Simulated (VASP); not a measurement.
# Y (P6/mmm) in VASP: a series of runs

Y is run at these levels: r2SCAN; tasks: single point, relaxation of cell and atoms.

All numbers are computed with VASP 6.6.1; they aren't measurements. Logs are shortened: lines on timing, memory, paths and dates and some standing lists are left out, and cuts for length are marked.

## 1. The cell of the first run

The structure is hexagonal, space group P6/mmm (No. 191). Conventional cell: a = 5.833 Å, b = 5.833 Å, c = 3.638 Å, α = 90.00°, β = 90.00°, γ = 120.00°. Y (site symmetry 6/mmm) has 14 Y at 3.64 to 3.83 Å within 4.8 Å. Within 4.4 Å of Y (site symmetry -6m2) lie 11 Y at 3.37 to 3.83 Å.

This isn't the form of Y at room conditions, which is hcp.

## 2. Single point, r2SCAN (35.73 Å³/atom)

POSCAR reads:

```
Y
1.0
    5.8328963941      0.0000000000      0.0000000000
   -2.9164481970      5.0514364549      0.0000000000
    0.0000000000      0.0000000000      3.6384410109
Y
3
Direct
    0.0000000000      0.0000000000      0.0000000000
    0.3333333333      0.6666666667      0.5000000000
    0.6666666667      0.3333333333      0.5000000000
```

INCAR.step1 reads:

```
SYSTEM = Y
PREC = Accurate ; ENCUT = 550
ISMEAR = -1 ; SIGMA = 0.1
LREAL = .FALSE. ; LASPH = .TRUE.
NELM = 120 ; NBANDS = 24
GGA = PE ; ALGO = Normal
EDIFF = 1E-5 ; LWAVE = .TRUE.
LCHARG = .FALSE. ; GGA_COMPAT = .FALSE.
```

INCAR.step2 reads:

```
SYSTEM = Y
PREC = Accurate ; ENCUT = 550
EDIFF = 1E-6 ; ISMEAR = -1
SIGMA = 0.1 ; LREAL = .FALSE.
LASPH = .TRUE. ; NELM = 120
ALGO = Normal ; ISIF = 2
LWAVE = .FALSE. ; LCHARG = .TRUE.
METAGGA = R2SCAN ; LMIXTAU = .TRUE.
LELF = .TRUE. ; LVHAR = .TRUE.
NBANDS = 24 ; ISTART = 1
GGA_COMPAT = .FALSE.
```

KPOINTS reads:

```
regular mesh
0
G
  7 7 10
  0 0 0
```

Potentials or basis: VASP PAW PBE potentials, release 64 (Y_sv).

Started as:

```sh
$ cat potpaw_PBE.64/Y_sv/POTCAR > POTCAR
$ cp INCAR.step1 INCAR
$ mpirun -np 1 vasp_std > vasp.out
$ cp INCAR.step2 INCAR
$ mpirun -np 1 vasp_std > vasp.out
```

OUTCAR:

```text
SYSTEM = Y
   PREC = Accurate
   ENCUT = 550
   EDIFF = 1E-6
   ISMEAR = -1
   LREAL = .FALSE.
   LASPH = .TRUE.
   NELM = 120
   ISIF = 2
   METAGGA = R2SCAN
   ISTART = 1

 ion  position               nearest neighbor table
   1  0.000  0.000  0.000-   2 3.83   3 3.83   2 3.83   3 3.83   2 3.83   2 3.83   3 3.83   3 3.83
                             3 3.83   3 3.83   2 3.83   2 3.83
   2  0.333  0.667  0.500-   3 3.37   3 3.37   3 3.37   1 3.83   1 3.83   1 3.83   1 3.83   1 3.83
                             1 3.83
   3  0.667  0.333  0.500-   2 3.37   2 3.37   2 3.37   1 3.83   1 3.83   1 3.83   1 3.83   1 3.83
                             1 3.83

  LATTYP: Found a hexagonal cell.
 ALAT       =     5.8328963941
 C/A-ratio  =     0.6237794682

  Lattice vectors:

 A1 = (   5.8328963941,   0.0000000000,   0.0000000000)
 A2 = (  -2.9164481970,   5.0514364549,   0.0000000000)
 A3 = (   0.0000000000,   0.0000000000,   3.6384410109)

Analysis of symmetry for initial positions (statically):
=====================================================================
 Subroutine PRICEL returns:
 Original cell was already a primitive cell.

 Routine SETGRP: Setting up the symmetry group for a
 hexagonal supercell.

 Subroutine GETGRP returns: Found 24 space group operations
 (whereof 24 operations were pure point group operations)
 out of a pool of 24 trial point group operations.

The static configuration has the point symmetry D_6h.

Analysis of symmetry for dynamics (positions and initial velocities):
=====================================================================
 Subroutine PRICEL returns:
 Original cell was already a primitive cell.

 Routine SETGRP: Setting up the symmetry group for a
 hexagonal supercell.

 Subroutine GETGRP returns: Found 24 space group operations
 (whereof 24 operations were pure point group operations)
 out of a pool of 24 trial point group operations.

The dynamic configuration has the point symmetry D_6h.

 Subroutine INISYM returns: Found 24 space group operations
 (whereof 24 operations are pure point group operations),
 and found     1 'primitive' translations

[... 88 lines left out ...]
   ISTART =      1    job   : 0-new  1-cont  2-samecut
   ICHARG =      0    charge: 1-file 2-atom 10-const
   ISPIN  =      1    spin polarized calculation?
   LNONCOLLINEAR =      F non collinear calculations
   LSORBIT =      F    spin-orbit coupling
   LASPH  =      T    aspherical Exc in radial PAW
   ENCUT  =  550.0 eV  40.42 Ry    6.36 a.u.  11.15 11.15  6.96*2*pi/ulx,y,z
   NELM   =    120;   NELMIN=  2; NELMDL=  0     # of ELM steps
   EDIFF  = 0.1E-05   stopping-criterion for ELM
   LREAL  =      F    real-space projection
   EDIFFG = 0.1E-04   stopping-criterion for IOM
   NSW    =      0    number of steps for IOM
   IBRION =     -1    ionic relax: 0-MD 1-quasi-New 2-CG
   NFREE  =      0    steps in history (QN), initial steepest desc. (CG)
   ISIF   =      2    stress and relaxation
   ISYM   =      2    0-nonsym 1-usesym 2-fastsym
   POTIM  = 0.5000    time-step for ionic-motion
   TEBEG  =    0.0;   TEEND  =   0.0 temperature during run
   PSTRESS=    0.0 pullay stress
   NELECT =      33.0000    total number of electrons
   NUPDOWN=      -1.0000    fix difference up-down
   EMIN   =  10.00;   EMAX   =-10.00  energy-range for DOS
   EFERMI =   0.00;   METHOD = LEGACY
   ISMEAR =    -1;   SIGMA  =   0.10  broadening in eV -4-tet -1-fermi 0-gaus
   EFERMI_NEDOS =   21; number of points for ismear=-14 and -15
   IALGO  =     38    algorithm
   IMIX   =      4    mixing-type and parameters
     AMIX     =   0.40;   BMIX     =  1.00
     AMIX_MAG =   1.60;   BMIX_MAG =  1.00
  volume/ion in A,a.u.               =      35.73       241.15
  Fermi-wavevector in a.u.,A,eV,Ry     =   1.105371  2.088848 16.624204  1.221845
  Thomas-Fermi vector in A             =   2.241857
   LORBIT       =      0    0 simple, 1 ext, 2 COOP (PROOUT), +10 PAW based schemes
   METAGGA = R2SCAN    functional components
   LHFCALC =     F    Hartree Fock is set to
   AEXX    =    0.0000 exact exchange contribution
   IVDW    =     0    specifies the selected vdW correction
   LEPSILON=     F    determine dielectric tensor
   LRPA    =     F    only Hartree local field effects (RPA)
 non-spin polarized calculation
  energy-cutoff  :      550.00
  volume of cell :      107.20
 maximum number of plane-waves:      3160
 NGX is ok and might be reduce to    48

 number of electron      33.0000002 magnetization

 Free energy of the ion-electron system (eV)
  ---------------------------------------------------
  ext. energy  EPLUGINS =         0.00000000
  ---------------------------------------------------
  free energy    TOTEN  =       -60.69070423 eV

  energy without entropy =      -60.50224216  energy(sigma->0) =      -60.59647319

 E-fermi :   2.5963     XC(G=0):  -9.7186

 val. band max:        2.5932822971   @ k =   0.1429   0.1429   0.2000
 cond. band min:       2.6014787943   @ k =   0.1429   0.1429   0.1000
 fundamental gap:      0.0081964972
 Fermi energy:         2.5962880579

 k-point     1 :       0.0000    0.0000    0.0000
  band No.  band energies     occupation
      1     -41.8619      2.00000
      2     -41.7875      2.00000
      3     -41.7294      2.00000
      4     -21.3301      2.00000
      5     -21.3301      2.00000
      6     -21.1288      2.00000
[... 637 lines left out ...]
     23       4.9287      0.00000
     24       5.9504      0.00000

 [... further k-points ...]

------------------------ aborting loop because EDIFF is reached ----------------------------------------

  FORCE on cell =-STRESS in cart. coord.  units (eV):
  Direction    XX          YY          ZZ          XY          YZ          ZX
  --------------------------------------------------------------------------------------
  -------------------------------------------------------------------------------------
  Total       -1.7887962     -1.7887962     -1.7185091     -0.0000000      0.0000000      0.0000000
  in kB      -26.7335691    -26.7335691    -25.6831287     -0.0000000      0.0000000      0.0000000
  external PRESSURE =     -26.3834223 kB  Pullay stress =       0.0000000 kB

 VOLUME and BASIS-vectors are now :
 -----------------------------------------------------------------------------
  energy-cutoff  :      550.00
  volume of cell :      107.20
      direct lattice vectors                 reciprocal lattice vectors
     5.832896394  0.000000000  0.000000000     0.171441413  0.098981746  0.000000000
    -2.916448197  5.051436455  0.000000000     0.000000000  0.197963492  0.000000000
     0.000000000  0.000000000  3.638441011     0.000000000  0.000000000  0.274842988

 POSITION                                       TOTAL-FORCE (eV/Angst)
 -----------------------------------------------------------------------------------
      0.00000      0.00000      0.00000         0.000000     -0.000000      0.000000
     -0.00000      3.36762      1.81922        -0.000000     -0.000000      0.000000
      2.91645      1.68381      1.81922         0.000000      0.000000     -0.000000
 -----------------------------------------------------------------------------------
    total drift:                               -0.000000      0.000000     -0.000000

  FREE ENERGIE OF THE ION-ELECTRON SYSTEM (eV)
  ---------------------------------------------------
  free  energy   TOTEN  =       -60.6907042328 eV

  energy  without entropy=      -60.5022421558  energy(sigma->0) =      -60.59647319
```

OUTCAR.step1:

```text
SYSTEM = Y
   PREC = Accurate
   ENCUT = 550
   ISMEAR = -1
   LREAL = .FALSE.
   LASPH = .TRUE.
[... 876 lines left out ...]
      0.00000      0.00000      0.00000         0.000000      0.000000      0.000000
     -0.00000      3.36762      1.81922         0.000000      0.000000      0.000000
      2.91645      1.68381      1.81922        -0.000000      0.000000      0.000000
 -----------------------------------------------------------------------------------
    total drift:                               -0.000000      0.000000     -0.000000

  FREE ENERGIE OF THE ION-ELECTRON SYSTEM (eV)
  ---------------------------------------------------
  free  energy   TOTEN  =       -19.1005103589 eV

  energy  without entropy=      -18.8937931375  energy(sigma->0) =      -18.99715175
```

OSZICAR.step1:

```text
N       E                     dE             d eps       ncg     rms          rms(c)
DAV:   1     0.152436486049E+03    0.15244E+03   -0.16388E+04  2312   0.133E+03
DAV:   2    -0.594958050174E+01   -0.15839E+03   -0.15211E+03  2712   0.303E+02
DAV:   3    -0.192797437389E+02   -0.13330E+02   -0.12988E+02  4360   0.484E+01
DAV:   4    -0.198392077960E+02   -0.55946E+00   -0.55807E+00  3072   0.106E+01
DAV:   5    -0.198566846994E+02   -0.17477E-01   -0.17474E-01  3592   0.162E+00    0.384E+01
DAV:   6    -0.192475448856E+02    0.60914E+00   -0.75509E-01  2472   0.465E+00    0.234E+01
DAV:   7    -0.191126655370E+02    0.13488E+00   -0.13606E+00  2880   0.579E+00    0.221E+00
DAV:   8    -0.191016846949E+02    0.10981E-01   -0.21959E-01  2944   0.218E+00    0.129E+00
DAV:   9    -0.191004273353E+02    0.12574E-02   -0.63846E-03  3600   0.535E-01    0.408E-01
DAV:  10    -0.191006484486E+02   -0.22111E-03   -0.44230E-03  2952   0.480E-01    0.138E-01
DAV:  11    -0.191005078013E+02    0.14065E-03   -0.75548E-04  3048   0.166E-01    0.181E-02
DAV:  12    -0.191005103589E+02   -0.25576E-05   -0.34981E-05  2816   0.348E-02
   1 F= -.19100510E+02 E0= -.18997152E+02  d E =-.206717E+00
```

Wall time 15 min (1 thread of Oxide Virtual Turin-like, shared host); peak memory 0.3 GiB.

Results:

| Property | Result |
| --- | --- |
| Free energy | -60.6907 eV |
| Pressure | -2.6 GPa |
| Band gap on the k mesh | zero (an odd number of electrons rules out a gap without spin polarisation) |

Levels at points of the mesh, in eV from the Fermi level:
| k point | band 15 | band 16 | band 17 | band 18 | band 19 | band 20 |
| --- | --- | --- | --- | --- | --- | --- |
| (0.00, 0.00, 0.00) | -0.08 | -0.08 | 0.04 | 0.04 | 0.61 | 1.93 |
| (0.00, 0.00, 0.50) | -0.91 | -0.91 | -0.55 | -0.55 | 1.70 | 1.70 |

Caveat: the PAW data sets were made with another functional, which shifts forces and pressure a little.

## 3. Single point, r2SCAN (37.06 Å³/atom)

This run uses another cell than the first one, of 37.06 Å³/atom.

POSCAR reads:

```
Y
1.0
    5.9040362881      0.0000000000      0.0000000000
   -2.9520181440      5.1130454104      0.0000000000
    0.0000000000      0.0000000000      3.6828166162
Y
3
Direct
    0.0000000000      0.0000000000      0.0000000000
    0.3333333333      0.6666666667      0.5000000000
    0.6666666667      0.3333333333      0.5000000000
```

INCAR.step1 reads:

```
SYSTEM = Y
PREC = Accurate
ENCUT = 550
ISMEAR = -1
SIGMA = 0.1
LREAL = .False.
LASPH = .True.
NELM = 120
NBANDS = 24
GGA = PE
ALGO = Normal
EDIFF = 1E-5
LWAVE = .True.
LCHARG = .False.
GGA_COMPAT = .False.
```

INCAR.step2 reads:

```
SYSTEM = Y
PREC = Accurate
ENCUT = 550
EDIFF = 1E-6
ISMEAR = -1
SIGMA = 0.1
LREAL = .False.
LASPH = .True.
NELM = 120
ALGO = Normal
ISIF = 2
LWAVE = .False.
LCHARG = .False.
METAGGA = R2SCAN
LMIXTAU = .True.
NBANDS = 24
ISTART = 1
GGA_COMPAT = .False.
```

KPOINTS reads:

```
Automatic mesh
0
Gamma
  7 7 10
  0 0 0
```

Potentials or basis: VASP PAW PBE potentials, release 64 (Y_sv).

Started as:

```sh
$ cat potpaw_PBE.64/Y_sv/POTCAR > POTCAR
$ cp INCAR.step1 INCAR
$ mpirun -np 1 vasp_std > vasp.out
$ cp INCAR.step2 INCAR
$ mpirun -np 1 vasp_std > vasp.out
```

Wall time 15 min (1 thread of Oxide Virtual Turin-like, shared host); peak memory 0.31 GiB.

It converged, with:

```
Free energy            : -60.6124 eV
Pressure               : -3.7 GPa
Band gap on the k mesh : zero (an odd number of electrons rules out a gap without spin polarisation)
```

Stress tensor (GPa, compression positive):
```
-3.73  0.00  0.00
 0.00 -3.73  0.00
 0.00  0.00 -3.65
```

Levels at points of the mesh, in eV from the Fermi level:
```tsv
k point	band 14	band 15	band 16	band 17	band 18	band 19	band 20	band 21
(0.00, 0.00, 0.00)	-0.72	-0.10	-0.10	0.02	0.02	0.58	1.87	2.44
(0.00, 0.00, 0.50)	-1.35	-0.84	-0.84	-0.51	-0.51	1.66	1.66	2.03
```

Caveat: the cell stands under tension; the PAW data sets were made with another functional, which shifts forces and pressure a little.

## 4. Relaxation of cell and atoms, r2SCAN

This run uses another cell than the first one, of 33.01 Å³/atom.

POSCAR reads:

```
Y
1.0
    5.7138984743      0.0000000000      0.0000000000
   -2.8569492371      4.9483812334      0.0000000000
    0.0000000000      0.0000000000      3.5026197647
Y
3
Direct
    0.0000000000      0.0000000000      0.0000000000
    0.3333333333      0.6666666667      0.5000000000
    0.6666666667      0.3333333333      0.5000000000
```

INCAR.step1 reads:

```
SYSTEM = Y
PREC     = Accurate       ! precision mode
ENCUT    = 550            ! plane-wave cutoff, eV
ISMEAR   = -1             ! smearing method
SIGMA    = 0.1            ! smearing width, eV
LREAL    = .FALSE.        ! projectors in reciprocal space
LASPH    = .TRUE.         ! aspherical terms in the spheres
NELM     = 120            ! most SCF steps
GGA      = PE             ! functional
ALGO     = Normal         ! electronic algorithm
EDIFF    = 1E-5           ! SCF threshold, eV
LWAVE    = .TRUE.         ! write WAVECAR
LCHARG   = .FALSE.        ! write CHGCAR
GGA_COMPAT= .FALSE.      
IBRION   = 2              ! ionic algorithm
ISIF     = 3              ! what is computed and relaxed
EDIFFG   = -0.005         ! ionic threshold
NELMIN   = 4            
NSW      = 100            ! ionic steps
```

INCAR.step2 reads:

```
SYSTEM = Y
PREC     = Accurate       ! precision mode
ENCUT    = 550            ! plane-wave cutoff, eV
EDIFF    = 1E-7           ! SCF threshold, eV
ISMEAR   = -1             ! smearing method
SIGMA    = 0.1            ! smearing width, eV
LREAL    = .FALSE.        ! projectors in reciprocal space
LASPH    = .TRUE.         ! aspherical terms in the spheres
NELM     = 120            ! most SCF steps
ALGO     = Normal         ! electronic algorithm
ISIF     = 3              ! what is computed and relaxed
LWAVE    = .FALSE.        ! write WAVECAR
LCHARG   = .FALSE.        ! write CHGCAR
METAGGA  = R2SCAN         ! meta-GGA
LMIXTAU  = .TRUE.       
IBRION   = 2              ! ionic algorithm
NSW      = 80             ! ionic steps
EDIFFG   = -0.01          ! ionic threshold
ISTART   = 1            
GGA_COMPAT= .FALSE.      
NELMIN   = 4
```

KPOINTS reads:

```
Automatic mesh
0
G
  7 7 9
  0 0 0
```

Started as:

```sh
$ cat potpaw_PBE.64/Y_sv/POTCAR > POTCAR
$ cp INCAR.step1 INCAR
$ mpirun -np 1 vasp_std > vasp.out
$ cp INCAR.step2 INCAR
$ mpirun -np 1 vasp_std > vasp.out
```

Wall time 49 min (1 thread of Oxide Virtual Turin-like, shared host); peak memory 0.28 GiB.

It converged, with:

```
Free energy                           : -60.7578 eV
Relaxed volume                        : 33.12 Å³/atom
Relaxed cell                          : a = 5.687 Å, b = 5.687 Å, c = 3.548 Å, α = 90.00°, β = 90.00°, γ = 120.00°
Space group after relaxing (to 0.1 Å) : P6/mmm (No. 191)
Energy gained by relaxing             : 1.2 meV/atom
Ionic steps                           : 5
Pressure after relaxing               : 0.0 GPa
Band gap on the k mesh                : zero (an odd number of electrons rules out a gap without spin polarisation)
```

Step by step:
```csv
step,energy change (eV),largest force (eV/Å),pressure (GPa),volume (Å³)
1,0.0000,0.0000,0.14,99.03
2,-0.0029,0.0000,-0.01,99.44
3,-0.0035,0.0000,-0.12,99.75
4,-0.0035,0.0000,-0.11,99.72
5,-0.0036,0.0000,0.03,99.37
```

Final structure:
```yaml
crystal:
  lattice:
    - [5.68687, 0.00000, 0.00000]
    - [-2.84343, 4.92497, 0.00000]
    - [0.00000, 0.00000, 3.54803]
  atoms:
    - { symbol: Y, position: [0.00000, 0.00000, 0.00000] }
    - { symbol: Y, position: [0.33333, 0.66667, 0.50000] }
    - { symbol: Y, position: [0.66667, 0.33333, 0.50000] }
```

Levels at points of the mesh, in eV from the Fermi level:
| k point | band 14 | band 15 | band 16 | band 17 | band 18 | band 19 |
| --- | --- | --- | --- | --- | --- | --- |
| (0.00, 0.00, 0.00) | -0.88 | -0.03 | -0.03 | 0.10 | 0.10 | 0.69 |

Caveat: the PAW data sets were made with another functional, which shifts forces and pressure a little.

## 5. The runs side by side

```csv
task,cell,k mesh,gap on the mesh (eV),pressure (GPa)
single point,"a = 5.833, b = 5.833, c = 3.638 Å, angles 90.0, 90.0, 120.0°, 3 atoms",7 × 7 × 10,none,-2.6
single point,"a = 5.904, b = 5.904, c = 3.683 Å, angles 90.0, 90.0, 120.0°, 3 atoms",7 × 7 × 10,none,-3.7
relaxation of cell and atoms,"relaxed from a = 5.714, b = 5.714, c = 3.503 Å, angles 90.0, 90.0, 120.0°, 3 atoms",7 × 7 × 9,none,0.0
```

Alike in all rows: level r2SCAN; potentials or basis VASP PAW PBE potentials, release 64 (Y_sv); no spin polarisation; cutoff (eV) 550; smearing fermi-dirac 0.1 eV.

Caveats: the PAW data sets were made with another functional, which shifts forces and pressure a little; the cell stands under tension (at least some runs).

Total energies depend on the potentials used, so only differences within one code and one set of settings carry meaning.
